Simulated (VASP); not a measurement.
Wanted: the native input for a VASP 6.6.1 run.

| Quantity | Value |
| --- | --- |
| Task | single point |
| Functional | PBE |
| Potentials or basis | VASP PAW PBE potentials, release 64 (Ga_d, As) |
| Cutoff | 400 eV |
| k mesh | 9 × 9 × 1 |
| Occupations | gaussian, width 0.02 eV |
| Spin | no spin polarisation |
| Dipole correction | yes |
| Further INCAR settings | ALGO = Normal; EDIFF = 1e-06; NBANDS = 16; NELMDL = -8 |

The structure of GaAs lies in POSCAR:

```
GaAs
1.0
    4.0520000000      0.0000000000      0.0000000000
   -2.0260000000      3.5091349361      0.0000000000
    0.0000000000      0.0000000000     28.0000000000
Ga As
1 1
Direct
    0.3333333333      0.6666666667      0.5127500000
    0.6666666667      0.3333333333      0.4872500000
```

These files were run (other wordings do the same):

INCAR

```
PREC = Accurate
ENCUT = 400
EDIFF = 1E-6
ISMEAR = 0
SIGMA = 0.02
LREAL = F
LASPH = T
NELM = 120
ALGO = Normal
ISIF = 2
LWAVE = F
LCHARG = F
LDIPOL = T
IDIPOL = 3
DIPOL = 0.5 0.5 0.500
GGA = PE
NBANDS = 16
GGA_COMPAT = F
NELMDL = -8
```

KPOINTS

```
Automatic mesh
0
Gamma
  9 9 1
```

Potentials or basis: VASP PAW PBE potentials, release 64 (Ga_d, As).

Run with:

```sh
$ cat potpaw_PBE.64/Ga_d/POTCAR potpaw_PBE.64/As/POTCAR > POTCAR
$ mpirun -np 1 vasp_std > vasp.out
```

Results of the run:

```yaml
Largest_force: 0.427 eV/Å
Band_gap_on_the_k_mesh: 1.25 eV
```

It took 93 s on 1 thread of Intel Xeon 8481C, with other jobs on the host, peak memory 0.39 GiB.
